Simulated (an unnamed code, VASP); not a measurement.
# TiS2 in VASP and in the unnamed code

```
Ti S
1.0
     3.45690    0.00000    0.00000
    -1.72845    2.99376    0.00000
     0.00000    0.00000    5.76994
Ti S
1 2
Direct
  0.00000 0.00000 0.00000
  0.66667 0.33333 0.75000
  0.33333 0.66667 0.25000
```

Change from the starting cell: volume scaled by 1.04.

Alike in both runs: task single point; functional LDA; k mesh 9 × 9 × 5; occupations fermi-dirac, width 0.05 eV; no spin polarisation.

```csv
,VASP,unnamed code
version,VASP 6.6.1,unnamed code
potentials or method,"VASP PAW LDA potentials, release 64 (Ti_sv, S), cutoff 500 eV","all-electron LAPW, scalar-relativistic"
```

The unnamed code gave:

```
gap on the k mesh at the Fermi level (eV)                     : none
pressure (GPa)                                                : -9.3
traceless stress, the component that is largest in VASP (GPa) : 0.99
rms of the force components (eV/Å)                            : 0.387
```

**Question.** What did VASP give for the same quantities?

**Answer.** gap on the k mesh at the Fermi level (eV): none; pressure (GPa): -9.3; traceless stress, the component that is largest in VASP (GPa): 1.02; rms of the force components (eV/Å): 0.379.

LDA's correlation is that of Perdew and Zunger in VASP and of Perdew and Wang (1992) in the unnamed code. Atom by atom the forces differ by 0.007 eV/Å (rms over components). A gap of «none» marks a metal or a gap that the smearing closes. The unnamed code ran all-electron here, and VASP with PAW potentials.

Cost of the runs:

- unnamed code: 7 s of wall time on 2 threads of an AMD EPYC 7R43 (Zen 3), started by `dft run input.yaml --threads 2 --pin off --max-ram 8192MiB --backend cpu --events-out ev --progress --plain --runs-dir out`.

Each run was timed once on a host shared with other jobs, which can slow it. A time includes anything else that the run computed. The unnamed code was a development build.
